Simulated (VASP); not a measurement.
# WC in VASP: notebook

The runs below take WC through electric field gradients, with PBE+D4, PBE.

Everything below comes from runs of VASP 6.6.1. Logs are shortened: lines on timing, memory, paths and dates and some standing lists are left out, and cuts for length are marked.

**1. The cell of the first run**

Symmetry: Pm, No. 6, monoclinic system. The conventional cell has a = 2.901 Å, b = 2.829 Å, c = 2.901 Å, α = 90.00°, β = 120.00°, γ = 90.00°. Within 3.0 Å of W (site symmetry m) lie 6 C at 2.17 to 2.23 Å and 8 W at 2.83 to 2.90 Å. Within 3.0 Å of C (site symmetry m) lie 6 W at 2.17 to 2.23 Å and 8 C at 2.83 to 2.90 Å.

**2. Electric field gradients, PBE+D4**

The input, INCAR:

```
SYSTEM = WC
PREC     = Accurate       ! precision mode
ENCUT    = 1000           ! plane-wave cutoff, eV
EDIFF    = 1E-8           ! SCF threshold, eV
ISMEAR   = -1             ! smearing method
SIGMA    = 0.05           ! smearing width, eV
LREAL    = .FALSE.        ! projectors in reciprocal space
LASPH    = .TRUE.         ! aspherical terms in the spheres
NELM     = 120            ! most SCF steps
ALGO     = Normal         ! electronic algorithm
ISIF     = 2              ! what is computed and relaxed
LWAVE    = .FALSE.        ! write WAVECAR
LCHARG   = .FALSE.        ! write CHGCAR
GGA      = PE             ! functional
IVDW     = 13             ! dispersion correction
LEFG     = .TRUE.       
NBANDS   = 16             ! bands
GGA_COMPAT= .FALSE.
```

The input, KPOINTS:

```
Automatic mesh
0
G
  13 13 12
  0 0 0
```

The input, POSCAR:

```
WC
1.0
    2.9005014360      0.0000000000      0.0000000000
   -1.4502507180      2.5119079273      0.0000000000
    0.0000000000      0.0000000000      2.8290000000
W C
1 1
Direct
    0.0000000000      0.0000000000      0.0000000000
    0.6858934177      0.3474082919      0.5000000000
```

Potentials or basis: VASP PAW PBE potentials, release 64 (W_sv, C_h).

Started as:

```console
cat potpaw_PBE.64/W_sv/POTCAR potpaw_PBE.64/C_h/POTCAR > POTCAR
mpirun -np 1 vasp_std > vasp.out
```

OUTCAR:

```text
SYSTEM = WC
   PREC = Accurate
   ENCUT = 1000
   EDIFF = 1E-8
   ISMEAR = -1
   LREAL = .FALSE.
   LASPH = .TRUE.
   NELM = 120
   ISIF = 2
   GGA = PE
   IVDW = 13

 ion  position               nearest neighbor table
   1  0.000  0.000  0.000-   2 2.17   2 2.17   2 2.18   2 2.18   2 2.23   2 2.23
   2  0.686  0.347  0.500-   1 2.17   1 2.17   1 2.18   1 2.18   1 2.23   1 2.23

  LATTYP: Found a hexagonal cell.
 ALAT       =     2.9005014360
 C/A-ratio  =     0.9753485949

  Lattice vectors:

 A1 = (   2.9005014360,   0.0000000000,   0.0000000000)
 A2 = (  -1.4502507180,   2.5119079273,   0.0000000000)
 A3 = (   0.0000000000,   0.0000000000,   2.8290000000)

Analysis of symmetry for initial positions (statically):
=====================================================================
 Subroutine PRICEL returns:
 Original cell was already a primitive cell.

 Routine SETGRP: Setting up the symmetry group for a
 hexagonal supercell.

 Subroutine GETGRP returns: Found  2 space group operations
 (whereof  2 operations were pure point group operations)
 out of a pool of 24 trial point group operations.

The static configuration has the point symmetry C_1h.

Analysis of symmetry for dynamics (positions and initial velocities):
=====================================================================
 Subroutine PRICEL returns:
 Original cell was already a primitive cell.

 Routine SETGRP: Setting up the symmetry group for a
 hexagonal supercell.

 Subroutine GETGRP returns: Found  2 space group operations
 (whereof  2 operations were pure point group operations)
 out of a pool of 24 trial point group operations.

The dynamic configuration has the point symmetry C_1h.

 Subroutine INISYM returns: Found  2 space group operations
 (whereof  2 operations are pure point group operations),
 and found     1 'primitive' translations

----------------------------------------------------------------------------------------

                                     Primitive cell

  volume of cell :      20.6115

  direct lattice vectors                    reciprocal lattice vectors
     2.900501436  0.000000000  0.000000000     0.344767973  0.199051882  0.000000000
    -1.450250718  2.511907927  0.000000000     0.000000000  0.398103764  0.000000000
     0.000000000  0.000000000  2.829000000     0.000000000  0.000000000  0.353481796

  length of vectors
     2.900501436  2.900501436  2.829000000     0.398103764  0.398103764  0.353481796

  position of ions in fractional coordinates (direct lattice)
     0.000000000  0.000000000  0.000000000
     0.685893418  0.347408292  0.500000000

  ion indices of the primitive-cell ions
   primitive index   ion index
                 1           1
                 2           2

----------------------------------------------------------------------------------------

 KPOINTS: Automatic mesh

Automatic generation of k-mesh.
 Grid dimensions read from file:
 generate k-points for:   13   13   12

 Generating k-lattice:

  Cartesian coordinates                     Fractional coordinates (reciprocal lattice)
     0.026520613  0.015311683  0.000000000     0.076923077 -0.000000000  0.000000000
     0.000000000  0.030623366  0.000000000     0.000000000  0.076923077  0.000000000
     0.000000000  0.000000000  0.029456816     0.000000000  0.000000000  0.083333333

  Length of vectors
     0.030623366  0.030623366  0.029456816

  Shift w.r.t. Gamma in fractional coordinates (k-lattice)
     0.000000000  0.000000000  0.000000000

 Subroutine IBZKPT returns following result:
 ===========================================

 Found    595 irreducible k-points:

 Following reciprocal coordinates:
            Coordinates               Weight
  0.000000  0.000000  0.000000      1.000000
  0.076923 -0.000000  0.000000      2.000000
  0.000000  0.076923  0.000000      2.000000
 -0.076923  0.076923  0.000000      2.000000
  0.153846  0.000000  0.000000      2.000000
  0.000000  0.153846  0.000000      2.000000
[... 16 lines left out ...]
  0.153846  0.076923  0.000000      2.000000
 -0.076923  0.230769  0.000000      2.000000
 [... further k-points ...]
   k-points           NKPTS =    595   k-points in BZ     NKDIM =    595   number of bands    NBANDS=     16
   number of dos      NEDOS =    301   number of ions     NIONS =      2
   total plane-waves  NPLWV =  27000
   dimension x,y,z NGX =    30 NGY =   30 NGZ =   30
   dimension x,y,z NGXF=    60 NGYF=   60 NGZF=   60
   ions per type =               1   1
   NGX,Y,Z   is equivalent  to a cutoff of  17.19, 17.19, 17.63 a.u.
   NGXF,Y,Z  is equivalent  to a cutoff of  34.39, 34.39, 35.26 a.u.
 SYSTEM =  WC
   PREC   = accura    normal or accurate (medium, high low for compatibility)
   ISTART =      0    job   : 0-new  1-cont  2-samecut
   ICHARG =      2    charge: 1-file 2-atom 10-const
   ISPIN  =      1    spin polarized calculation?
   LNONCOLLINEAR =      F non collinear calculations
   LSORBIT =      F    spin-orbit coupling
   LASPH  =      T    aspherical Exc in radial PAW
   ENCUT  = 1000.0 eV  73.50 Ry    8.57 a.u.   7.48  7.48  7.29*2*pi/ulx,y,z
   NELM   =    120;   NELMIN=  2; NELMDL= -5     # of ELM steps
   EDIFF  = 0.1E-07   stopping-criterion for ELM
   LREAL  =      F    real-space projection
   EDIFFG = 0.1E-06   stopping-criterion for IOM
   NSW    =      0    number of steps for IOM
   IBRION =     -1    ionic relax: 0-MD 1-quasi-New 2-CG
   NFREE  =      0    steps in history (QN), initial steepest desc. (CG)
   ISIF   =      2    stress and relaxation
   ISYM   =      2    0-nonsym 1-usesym 2-fastsym
   POTIM  = 0.5000    time-step for ionic-motion
   TEBEG  =    0.0;   TEEND  =   0.0 temperature during run
   PSTRESS=    0.0 pullay stress
   NELECT =      18.0000    total number of electrons
   NUPDOWN=      -1.0000    fix difference up-down
   EMIN   =  10.00;   EMAX   =-10.00  energy-range for DOS
   EFERMI =   0.00;   METHOD = LEGACY
   ISMEAR =    -1;   SIGMA  =   0.05  broadening in eV -4-tet -1-fermi 0-gaus
   EFERMI_NEDOS =   21; number of points for ismear=-14 and -15
   IALGO  =     38    algorithm
   IMIX   =      4    mixing-type and parameters
     AMIX     =   0.40;   BMIX     =  1.00
     AMIX_MAG =   1.60;   BMIX_MAG =  1.00
  volume/ion in A,a.u.               =      10.31        69.55
  Fermi-wavevector in a.u.,A,eV,Ry     =   1.564813  2.957068 33.315762  2.448639
  Thomas-Fermi vector in A             =   2.667381
   LORBIT       =      0    0 simple, 1 ext, 2 COOP (PROOUT), +10 PAW based schemes
   GGA     = PE    functional components
   LHFCALC =     F    Hartree Fock is set to
   AEXX    =    0.0000 exact exchange contribution
   IVDW    =    13    specifies the selected vdW correction
   LEPSILON=     F    determine dielectric tensor
   LRPA    =     F    only Hartree local field effects (RPA)
 non-spin polarized calculation
  energy-cutoff  :     1000.00
  volume of cell :       20.61
 maximum number of plane-waves:      1509
 NGX is ok and might be reduce to    30

 number of electron      18.0000001 magnetization

 Free energy of the ion-electron system (eV)
  ---------------------------------------------------
  ext. energy  EPLUGINS =         0.00000000
  ---------------------------------------------------
  free energy    TOTEN  =       -22.42308370 eV

  energy without entropy =      -22.42062130  energy(sigma->0) =      -22.42185250

 E-fermi :  11.5234     XC(G=0): -13.8719

 val. band max:       11.5003849197   @ k =  -0.4615   0.4615   0.4167
 cond. band min:      11.5233872990   @ k =  -0.0769   0.0769   0.3333
 fundamental gap:      0.0230023793
 Fermi energy:        11.5233804101

 k-point     1 :       0.0000    0.0000    0.0000
  band No.  band energies     occupation
      1     -62.4763      2.00000
      2     -26.4560      2.00000
      3     -26.3565      2.00000
      4     -26.3529      2.00000
      5      -2.9934      2.00000
      6       7.1446      2.00000
[... 8 lines left out ...]
     15      25.9205      0.00000
     16      27.9884      0.00000

 k-point     2 :       0.0769   -0.0000    0.0000
  band No.  band energies     occupation
      1     -62.4729      2.00000
      2     -26.4497      2.00000
      3     -26.4064      2.00000
      4     -26.3644      2.00000
      5      -2.8396      2.00000
      6       7.2012      2.00000
[... 8 lines left out ...]
     15      25.4830      0.00000
     16      28.7370      0.00000

 k-point     3 :       0.0000    0.0769    0.0000
  band No.  band energies     occupation
      1     -62.4728      2.00000
      2     -26.4495      2.00000
      3     -26.4038      2.00000
      4     -26.3675      2.00000
      5      -2.8345      2.00000
      6       7.1797      2.00000
[... 8 lines left out ...]
     15      25.6830      0.00000
     16      28.3438      0.00000

 k-point     4 :      -0.0769    0.0769    0.0000
  band No.  band energies     occupation
      1     -62.4729      2.00000
      2     -26.4495      2.00000
      3     -26.4051      2.00000
      4     -26.3662      2.00000
      5      -2.8358      2.00000
      6       7.1869      2.00000
[... 8 lines left out ...]
     15      25.6299      0.00000
     16      28.3854      0.00000
[... 324 lines left out ...]
 k-point    22 :      -0.1538    0.0769    0.0000
  band No.  band energies     occupation
      1     -62.4664      2.00000
      2     -26.4974      2.00000
      3     -26.4375      2.00000
      4     -26.3884      2.00000
      5      -2.5404      2.00000
      6       7.0608      2.00000
[... 8 lines left out ...]
     15      25.1904      0.00000
     16      29.1140      0.00000

 k-point    23 :       0.1538    0.0769    0.0000
  band No.  band energies     occupation
      1     -62.4550      2.00000
      2     -26.6542      2.00000
      3     -26.4322      2.00000
      4     -26.4160      2.00000
      5      -1.9878      2.00000
      6       6.4598      2.00000
[... 8 lines left out ...]
     15      25.1187      0.00000
     16      30.0226      0.00000

 k-point    24 :      -0.0769    0.2308    0.0000
  band No.  band energies     occupation
      1     -62.4549      2.00000
      2     -26.6550      2.00000
      3     -26.4345      2.00000
      4     -26.4151      2.00000
      5      -1.9544      2.00000
      6       6.4459      2.00000
[... 8 lines left out ...]
     15      25.5394      0.00000
     16      29.9313      0.00000

 [... further k-points ...]

------------------------ aborting loop because EDIFF is reached ----------------------------------------

  DFT-D4 for vdW energy calculation

  Edisp (eV):   -0.98113

  FORCE on cell =-STRESS in cart. coord.  units (eV):
  Direction    XX          YY          ZZ          XY          YZ          ZX
  --------------------------------------------------------------------------------------
  -------------------------------------------------------------------------------------
  Total       0.12026     0.53706     0.45170    -0.19988     0.00000     0.00000
  in kB       9.34811    41.74715    35.11144   -15.53703     0.00000     0.00000
  external pressure =       28.74 kB  Pullay stress =        0.00 kB

 VOLUME and BASIS-vectors are now :
 -----------------------------------------------------------------------------
  energy-cutoff  :     1000.00
  volume of cell :       20.61
      direct lattice vectors                 reciprocal lattice vectors
     2.900501436  0.000000000  0.000000000     0.344767973  0.199051882  0.000000000
    -1.450250718  2.511907927  0.000000000     0.000000000  0.398103764  0.000000000
     0.000000000  0.000000000  2.829000000     0.000000000  0.000000000  0.353481796

 POSITION                                       TOTAL-FORCE (eV/Angst)
 -----------------------------------------------------------------------------------
      0.00000      0.00000      0.00000         0.542602      0.567770      0.000000
      1.48561      0.87266      1.41450        -0.542602     -0.567770      0.000000
 -----------------------------------------------------------------------------------
    total drift:                                0.000003     -0.000001     -0.000000

  FREE ENERGIE OF THE ION-ELECTRON SYSTEM (eV)
  ---------------------------------------------------
  free  energy   TOTEN  =       -23.4042092891 eV

  energy  without entropy=      -23.4017468833  energy(sigma->0) =      -23.40297809

 Electric field gradients (V/A^2)
---------------------------------------------------------------------
 ion       V_xx      V_yy      V_zz      V_xy      V_xz      V_yz
---------------------------------------------------------------------
   1     108.628    34.314  -142.942    36.926     0.000    -0.000
   2       1.124    -1.104    -0.020     1.243    -0.000    -0.000
---------------------------------------------------------------------

 Electric field gradients after diagonalization (V/A^2)
 (convention: |V_zz| > |V_xx| > |V_yy|)
----------------------------------------------------------------------
 ion       V_xx      V_yy      V_zz     asymmetry (V_yy - V_xx)/ V_zz
----------------------------------------------------------------------
   1     123.856    19.086  -142.942       0.733
   2      -1.659    -0.020     1.679       0.976
----------------------------------------------------------------------

           NMR quadrupolar parameters

 Cq : quadrupolar parameter    Cq=e*Q*V_zz/h
 eta: asymmetry parameters     (V_yy - V_xx)/ V_zz
 Q  : nuclear electric quadrupole moment in mb (millibarn)
----------------------------------------------------------------------
 ion       Cq(MHz)       eta       Q (mb)
----------------------------------------------------------------------
   1      -0.346       0.733       1.000
   2       0.004       0.976       1.000
----------------------------------------------------------------------
```

Run time: 5.4 min. Hardware: 1 thread of Intel Xeon Platinum 8488C (Sapphire Rapids), shared host; peak memory 0.59 GiB.

Results:

```yaml
Free_energy: -23.4042 eV
Pressure: 2.9 GPa
Largest_force: 0.785 eV/Å
Band_gap_on_the_k_mesh: zero (bands 9 and 10 overlap by 1.30 eV)
Largest_electric_field_gradient_by_atom: W -142.9; C +1.7 V/Å²
Dispersion_energy_per_atom: -0.491 eV
```

Forces in eV/Å, atoms in the order of the input:
```
W    0.543  0.568  0.000
C   -0.543 -0.568  0.000
```

Stress tensor (GPa, compression positive):
```
 0.93 -1.55  0.00
-1.55  4.17  0.00
 0.00  0.00  3.51
```

Levels at points of the mesh, in eV from the Fermi level:
```tsv
k point	band 6	band 7	band 8	band 9	band 10	band 11	band 12	band 13
(0.00, 0.00, 0.00)	-4.38	-3.43	-3.31	0.07	3.20	3.32	5.34	5.75
(0.00, 0.00, 0.50)	-8.71	-2.37	-1.72	-0.63	-0.59	3.70	4.04	5.02
```

Electric field gradients, principal values (V/Å²):
```csv
atom,least,middle,greatest (by size)
1 W,19.086,123.856,-142.942
2 C,-0.020,-1.659,1.679
```

Caveat: without QUAD_EFG the Cq values of the log hold for a quadrupole moment of 1 mb, not for the nuclei; spin-orbit coupling is left out, which moves the levels of the heavy elements.

(Continued in part 2 of 3.)

The gap in the log of VASP goes by the Fermi energy; the results here count the filled bands.